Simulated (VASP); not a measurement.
Input of a VASP 6.6.1 run:

File INCAR:

```
SYSTEM = ScIn2Sb3
PREC = Accurate
ENCUT = 500
EDIFF = 1E-6
ISMEAR = 0
SIGMA = 0.2
LREAL = .False.
LASPH = .True.
NELM = 120
ALGO = Normal
ISIF = 2
LWAVE = .False.
LCHARG = .False.
GGA = PE
NBANDS = 35
GGA_COMPAT = .False.
```

Contents of KPOINTS:

```
Automatic mesh
0
Gamma
  3 3 3
  0 0 0
```

File POSCAR:

```
ScIn2Sb3
1.0
    5.8042831088      0.0000000000      0.0000000000
    0.0000000000      5.8042831088      0.0000000000
    0.0000000000      0.0000000000      5.8233401627
Sc In Sb
1 2 3
Direct
    0.0000000000      0.0000000000      0.5000000000
    0.5000000000      0.0000000000      0.0000000000
    0.0000000000      0.5000000000      0.0000000000
    0.0000000000      0.0000000000      0.0000000000
    0.5000000000      0.5000000000      0.2547224941
    0.5000000000      0.5000000000      0.7452775059
```

Potentials or basis: VASP PAW PBE potentials, release 64 (Sc_sv, In_d, Sb).

The run is started by

```sh
$ cat potpaw_PBE.64/Sc_sv/POTCAR potpaw_PBE.64/In_d/POTCAR potpaw_PBE.64/Sb/POTCAR > POTCAR
$ mpirun -np 1 vasp_std > vasp.out
```

**Question.** Estimate the pressure.

**Answer.** 0.1 GPa.

**Question.** Estimate the band gap on the k mesh.

**Answer.** Zero (bands 26 and 27 overlap by 0.87 eV).

**Question.** Estimate the largest force.

**Answer.** 0.013 eV/Å.

Forces on the atoms (eV/Å):
```
Sc   0.000  0.000  0.000
In   0.000  0.000  0.000
In   0.000  0.000  0.000
Sb   0.000  0.000  0.000
Sb   0.000  0.000 -0.013
Sb   0.000  0.000  0.013
```

Caveat: the k points lie up to 0.36 Å⁻¹ apart, too coarse for converged energies and pressures of a metal; spin-orbit coupling is left out, which moves the levels of the heavy elements.

Time and hardware: the PBE single point behind this (6 atoms in its input) took 66 s on one MPI rank of Intel Xeon 8481C. The host was shared with other jobs, which can slow a run.
